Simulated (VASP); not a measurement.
A run of VASP 6.6.1 is set up as follows.

Contents of INCAR:

```
PREC = Accurate
ENCUT = 520
EDIFF = 1E-8
ISMEAR = -1
SIGMA = 0.08
LREAL = False
LASPH = True
NELM = 80
ALGO = Normal
ISIF = 2
LWAVE = False
LCHARG = False
GGA = PE
LEFG = True
NBANDS = 18
```

KPOINTS

```
Automatic mesh
0
Gamma
  15 15 15
```

The input POSCAR:

```
Lu
1.0
   -1.9104979226      1.9104979226      1.9104979226
    1.9104979226     -1.9104979226      1.9104979226
    1.9104979226      1.9104979226     -1.9104979226
Lu
1
Direct
    0.0000000000      0.0000000000      0.0000000000
```

Potentials or basis: VASP PAW PBE potentials, release 64 (Lu).

The run is started by

```sh
$ cat potpaw_PBE.64/Lu/POTCAR > POTCAR
$ mpirun -np 1 vasp_std > vasp.out
```

Predict the pressure.

3.1 GPa.

Caveat: without QUAD_EFG the Cq values of the log hold for a quadrupole moment of 1 mb, not for the nuclei.

The VASP run behind this took 1.8 min of wall time on one MPI rank of AMD EPYC 7R13. The host was shared with other jobs, which can slow a run.
